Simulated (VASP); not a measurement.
# InAs (F-43m) in VASP: a series of runs

InAs is run at these levels: LDA; tasks: single point.

All numbers are computed with VASP 6.6.1; they aren't measurements. Logs are shortened: lines on timing, memory, paths and dates and some standing lists are left out, and cuts for length are marked.

### Step 1. The cell of the first run

The structure is cubic, space group F-43m (No. 216). The conventional cell has a = 6.026 Å, b = 6.026 Å, c = 6.026 Å, α = 90.00°, β = 90.00°, γ = 90.00°. In (site symmetry -43m) has 4 As at 2.61 Å within 3.4 Å. As (site symmetry -43m) has 4 In at 2.61 Å within 3.4 Å.

### Step 2. Single point, LDA

INCAR

```
SYSTEM = InAs
PREC = Accurate
ENCUT = 500
EDIFF = 1E-6
ISMEAR = 0
SIGMA = 0.01
LREAL = .False.
LASPH = .True.
NELM = 120
ALGO = Normal
ISIF = 2
LWAVE = .False.
LCHARG = .False.
GGA = CA
NBANDS = 16
GGA_COMPAT = .False.
```

KPOINTS

```
regular mesh
0
Gamma
  10 10 10
  0 0 0
```

POSCAR

```
InAs
1.0
    0.0000000000      3.0132104384      3.0132104384
    3.0132104384      0.0000000000      3.0132104384
    3.0132104384      3.0132104384      0.0000000000
In As
1 1
Direct
    0.0000000000      0.0000000000      0.0000000000
    0.2500000000      0.2500000000      0.2500000000
```

Potentials or basis: VASP PAW LDA potentials, release 64 (In_d, As).

The run is started by

```console
$ cat potpaw_LDA.64/In_d/POTCAR potpaw_LDA.64/As/POTCAR > POTCAR
$ mpirun -np 1 vasp_std > vasp.out
```

OUTCAR:

```text
SYSTEM = InAs
   PREC = Accurate
   ENCUT = 500
   EDIFF = 1E-6
   ISMEAR = 0
   LREAL = .False.
   LASPH = .True.
   NELM = 120
   ISIF = 2
   GGA = CA

 ion  position               nearest neighbor table
   1  0.000  0.000  0.000-   2 2.61   2 2.61   2 2.61   2 2.61
   2  0.250  0.250  0.250-   1 2.61   1 2.61   1 2.61   1 2.61

  LATTYP: Found a face centered cubic cell.
 ALAT       =     6.0264208768

  Lattice vectors:

 A1 = (   0.0000000000,   3.0132104384,   3.0132104384)
 A2 = (   3.0132104384,   0.0000000000,   3.0132104384)
 A3 = (   3.0132104384,   3.0132104384,   0.0000000000)

Analysis of symmetry for initial positions (statically):
=====================================================================
 Subroutine PRICEL returns:
 Original cell was already a primitive cell.

 Routine SETGRP: Setting up the symmetry group for a
 face centered cubic supercell.

 Subroutine GETGRP returns: Found 24 space group operations
 (whereof 24 operations were pure point group operations)
 out of a pool of 48 trial point group operations.

The static configuration has the point symmetry T_d .

Analysis of symmetry for dynamics (positions and initial velocities):
=====================================================================
 Subroutine PRICEL returns:
 Original cell was already a primitive cell.

 Routine SETGRP: Setting up the symmetry group for a
 face centered cubic supercell.

 Subroutine GETGRP returns: Found 24 space group operations
 (whereof 24 operations were pure point group operations)
 out of a pool of 48 trial point group operations.

The dynamic configuration has the point symmetry T_d .

 Subroutine INISYM returns: Found 24 space group operations
 (whereof 24 operations are pure point group operations),
 and found     1 'primitive' translations

----------------------------------------------------------------------------------------

                                     Primitive cell

  volume of cell :      54.7165

  direct lattice vectors                    reciprocal lattice vectors
     0.000000000  3.013210438  3.013210438    -0.165935971  0.165935971  0.165935971
     3.013210438  0.000000000  3.013210438     0.165935971 -0.165935971  0.165935971
     3.013210438  3.013210438  0.000000000     0.165935971  0.165935971 -0.165935971
[... 74 lines left out ...]
 SYSTEM =  InAs
   PREC   = accura    normal or accurate (medium, high low for compatibility)
   ISTART =      0    job   : 0-new  1-cont  2-samecut
   ICHARG =      2    charge: 1-file 2-atom 10-const
   ISPIN  =      1    spin polarized calculation?
   LNONCOLLINEAR =      F non collinear calculations
   LSORBIT =      F    spin-orbit coupling
   LASPH  =      T    aspherical Exc in radial PAW
   ENCUT  =  500.0 eV  36.75 Ry    6.06 a.u.   7.77  7.77  7.77*2*pi/ulx,y,z
   NELM   =    120;   NELMIN=  2; NELMDL= -5     # of ELM steps
   EDIFF  = 0.1E-05   stopping-criterion for ELM
   LREAL  =      F    real-space projection
   EDIFFG = 0.1E-04   stopping-criterion for IOM
   NSW    =      0    number of steps for IOM
   IBRION =     -1    ionic relax: 0-MD 1-quasi-New 2-CG
   NFREE  =      0    steps in history (QN), initial steepest desc. (CG)
   ISIF   =      2    stress and relaxation
   ISYM   =      2    0-nonsym 1-usesym 2-fastsym
   POTIM  = 0.5000    time-step for ionic-motion
   TEBEG  =    0.0;   TEEND  =   0.0 temperature during run
   PSTRESS=    0.0 pullay stress
   NELECT =      18.0000    total number of electrons
   NUPDOWN=      -1.0000    fix difference up-down
   EMIN   =  10.00;   EMAX   =-10.00  energy-range for DOS
   EFERMI =   0.00;   METHOD = LEGACY
   ISMEAR =     0;   SIGMA  =   0.01  broadening in eV -4-tet -1-fermi 0-gaus
   EFERMI_NEDOS =   21; number of points for ismear=-14 and -15
   IALGO  =     38    algorithm
   IMIX   =      4    mixing-type and parameters
     AMIX     =   0.40;   BMIX     =  1.00
     AMIX_MAG =   1.60;   BMIX_MAG =  1.00
  volume/ion in A,a.u.               =      27.36       184.62
  Fermi-wavevector in a.u.,A,eV,Ry     =   1.130124  2.135625 17.377101  1.277181
  Thomas-Fermi vector in A             =   2.266820
   LORBIT       =      0    0 simple, 1 ext, 2 COOP (PROOUT), +10 PAW based schemes
   GGA     = CA    functional components
   LHFCALC =     F    Hartree Fock is set to
   AEXX    =    0.0000 exact exchange contribution
   IVDW    =     0    specifies the selected vdW correction
   LEPSILON=     F    determine dielectric tensor
   LRPA    =     F    only Hartree local field effects (RPA)
 non-spin polarized calculation
 Gauss-broadening in eV      SIGMA  =   0.01
  energy-cutoff  :      500.00
  volume of cell :       54.72
 maximum number of plane-waves:      1411
   NGX = 15   NGY = 15   NGZ = 15

 number of electron      17.9999992 magnetization

 Free energy of the ion-electron system (eV)
  ---------------------------------------------------
  ext. energy  EPLUGINS =         0.00000000
  ---------------------------------------------------
  free energy    TOTEN  =        -9.02892602 eV

  energy without entropy =       -9.02891059  energy(sigma->0) =       -9.02891830

 E-fermi :   4.4460     XC(G=0):  -9.4561

 val. band max:        4.4429856607   @ k =   0.0000   0.0000   0.0000
 cond. band min:       5.2724918175   @ k =   0.5000   0.0000   0.0000
 fundamental gap:      0.8295061568
 Fermi energy:         4.4460312165

 k-point     1 :       0.0000    0.0000    0.0000
  band No.  band energies     occupation
      1      -9.9355      2.00000
      2      -9.9355      2.00000
      3      -9.9355      2.00000
      4      -9.8026      2.00000
      5      -9.8026      2.00000
      6      -7.5381      2.00000
[... 433 lines left out ...]
      3      -9.8698      2.00000
      4      -9.8312      2.00000
      5      -9.7846      2.00000
      6      -6.0423      2.00000
[... 8 lines left out ...]
     15      15.5745      0.00000
     16      16.4394      0.00000

 [... further k-points ...]
[... 5 lines left out ...]
  --------------------------------------------------------------------------------------
  -------------------------------------------------------------------------------------
  Total        0.0463859      0.0463859      0.0463859     -0.0000000      0.0000000      0.0000000
  in kB        1.3582466      1.3582466      1.3582466     -0.0000000      0.0000000      0.0000000
  external PRESSURE =       1.3582466 kB  Pullay stress =       0.0000000 kB

 VOLUME and BASIS-vectors are now :
 -----------------------------------------------------------------------------
  energy-cutoff  :      500.00
  volume of cell :       54.72
      direct lattice vectors                 reciprocal lattice vectors
     0.000000000  3.013210438  3.013210438    -0.165935971  0.165935971  0.165935971
     3.013210438  0.000000000  3.013210438     0.165935971 -0.165935971  0.165935971
     3.013210438  3.013210438  0.000000000     0.165935971  0.165935971 -0.165935971

 POSITION                                       TOTAL-FORCE (eV/Angst)
 -----------------------------------------------------------------------------------
      0.00000      0.00000      0.00000        -0.000000     -0.000000     -0.000000
      1.50661      1.50661      1.50661         0.000000      0.000000      0.000000
 -----------------------------------------------------------------------------------
    total drift:                               -0.000000     -0.000000     -0.000000

  FREE ENERGIE OF THE ION-ELECTRON SYSTEM (eV)
  ---------------------------------------------------
  free  energy   TOTEN  =        -9.0289260171 eV

  energy  without entropy=       -9.0289105909  energy(sigma->0) =       -9.02891830
```

stdout:

```text
POSCAR found type information on POSCAR InAs
 POSCAR found :  2 types and       2 ions
 scaLAPACK will be used
 LDA part: xc-table for (Slater(with rela. corr.)+CA(PZ))
 , standard interpolation
 POSCAR, INCAR and KPOINTS ok, starting setup
 FFT: planning ... GRIDC
 FFT: planning ... GRID_SOFT
 FFT: planning ... GRID
 WAVECAR not read
 entering main loop
```

Run time: 22 s. Hardware: 1 thread of Intel Xeon (Emerald Rapids), shared host; peak memory 0.18 GiB.

What came out:

```
Free energy            : -9.0289 eV
Pressure               : 0.1 GPa
Band gap on the k mesh : zero (filled and empty bands touch)
```

Levels at points of the mesh, in eV from the Fermi level:
```csv
k point,band 5,band 6,band 7,band 8,band 9,band 10,band 11,band 12,band 13,band 14
"(0.00, 0.00, 0.00)",-14.25,-11.98,-0.35,0.00,0.00,0.00,3.82,3.82,3.82,7.32
"(0.50, 0.00, 0.00)",-14.24,-10.47,-5.89,-1.02,-1.02,0.83,4.61,4.61,6.70,8.90
"(0.50, 0.50, 0.00)",-14.22,-9.91,-5.96,-2.38,-2.38,1.40,1.95,9.06,9.20,9.20
```

Caveat: semilocal functionals underestimate gaps, and a narrow one can read as zero; spin-orbit coupling is left out, which moves the levels of the heavy elements.

### Step 3. Single point, LDA

INCAR

```
SYSTEM = InAs
ALGO     = Normal         ! electronic algorithm
EDIFF    = 1E-6           ! SCF threshold, eV
ENCUT    = 500            ! plane-wave cutoff, eV
GGA_COMPAT= .False.      
ISIF     = 2              ! what is computed and relaxed
ISMEAR   = 0              ! smearing method
LASPH    = .True.         ! aspherical terms in the spheres
LCHARG   = .True.         ! write CHGCAR
LELF     = .True.         ! ELF
LREAL    = .False.        ! projectors in reciprocal space
LVHAR    = .True.       
LWAVE    = .False.        ! write WAVECAR
NBANDS   = 16             ! bands
NELM     = 120            ! most SCF steps
PREC     = Accurate       ! precision mode
SIGMA    = 0.01           ! smearing width, eV
```

KPOINTS

```
k-points
0
Gamma
  10 10 10
  0 0 0
```

POSCAR is that of step 2.

Potentials or basis: VASP PAW LDA potentials, release 64 (In_d, As).

The run is started by

```console
$ cat potpaw_LDA.64/In_d/POTCAR potpaw_LDA.64/As/POTCAR > POTCAR
$ mpirun -np 1 vasp_std > vasp.out
```

Run time: 25 s. Hardware: 1 thread of Intel Xeon 8481C, shared host; peak memory 0.18 GiB.

It converged, with:

```yaml
Free_energy: -9.0289 eV
Pressure: 0.1 GPa
Band_gap_on_the_k_mesh: zero (filled and empty bands touch)
```

Levels at points of the mesh, in eV from the Fermi level:
```
           k point  band 6  band 7  band 8  band 9  band 10  band 11  band 12  band 13
(0.00, 0.00, 0.00)  -11.98   -0.35    0.00    0.00     0.00     3.82     3.82     3.82
(0.50, 0.00, 0.00)  -10.47   -5.89   -1.02   -1.02     0.83     4.61     4.61     6.70
(0.50, 0.50, 0.00)   -9.91   -5.96   -2.38   -2.38     1.40     1.95     9.06     9.20
```

Caveat: semilocal functionals underestimate gaps, and a narrow one can read as zero; spin-orbit coupling is left out, which moves the levels of the heavy elements.

The gap in the log of VASP goes by the Fermi energy; the results here count the filled bands.